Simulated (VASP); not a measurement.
A run of VASP 6.6.1:

Contents of INCAR:

```
  PREC = Accurate
  ENCUT = 690
  EDIFF = 1E-7
  ISMEAR = 0
  SIGMA = 0.1
  LREAL = False
  LASPH = True
  NELM = 300
  ALGO = All
  ISIF = 3
  LWAVE = False
  LCHARG = False
  GGA = PE
  IBRION = 2
  NSW = 90
  EDIFFG = -0.04
  GGA_COMPAT = False
  NELMIN = 4
  LMAXMIX = 6
  ISEARCH = 1
  KPAR = 4
```

Contents of KPOINTS:

```
regular mesh
0
Gamma
  4 4 4
```

The input POSCAR:

```
TmSb2Cl2
1.0
    5.0792376800      0.0000000000      0.0000000000
    0.0000000000      5.0792376800      0.0000000000
    0.0000000000      0.0000000000      6.0361853000
Tm Sb Cl
1 2 2
Direct
    0.0000000000      0.0000000000      0.5000000000
    0.0000000000      0.5000000000      0.0000000000
    0.5000000000      0.0000000000      0.0000000000
    0.0000000000      0.0000000000      0.0000000000
    0.5000000000      0.5000000000      0.0000000000
```

Potentials or basis: VASP PAW PBE potentials, release 64 (Tm, Sb, Cl).

Launch:

```sh
$ cat potpaw_PBE.64/Tm/POTCAR potpaw_PBE.64/Sb/POTCAR potpaw_PBE.64/Cl/POTCAR > POTCAR
$ mpirun -np 4 vasp_std > vasp.out
```

Hardware: 4 MPI ranks on Intel(R) Xeon(R) Platinum 8259CL CPU @ 2.50GHz (Skylake/Cascade Lake), on a shared host.

Q: How long does it take, and how much memory?

A: Wall time 70 min on 4 MPI ranks on Intel(R) Xeon(R) Platinum 8259CL CPU @ 2.50GHz (Skylake/Cascade Lake), with other jobs on the host, peak memory 0.55 GiB a rank. Counts: scf iterations 924, k points 18, ion steps 8.
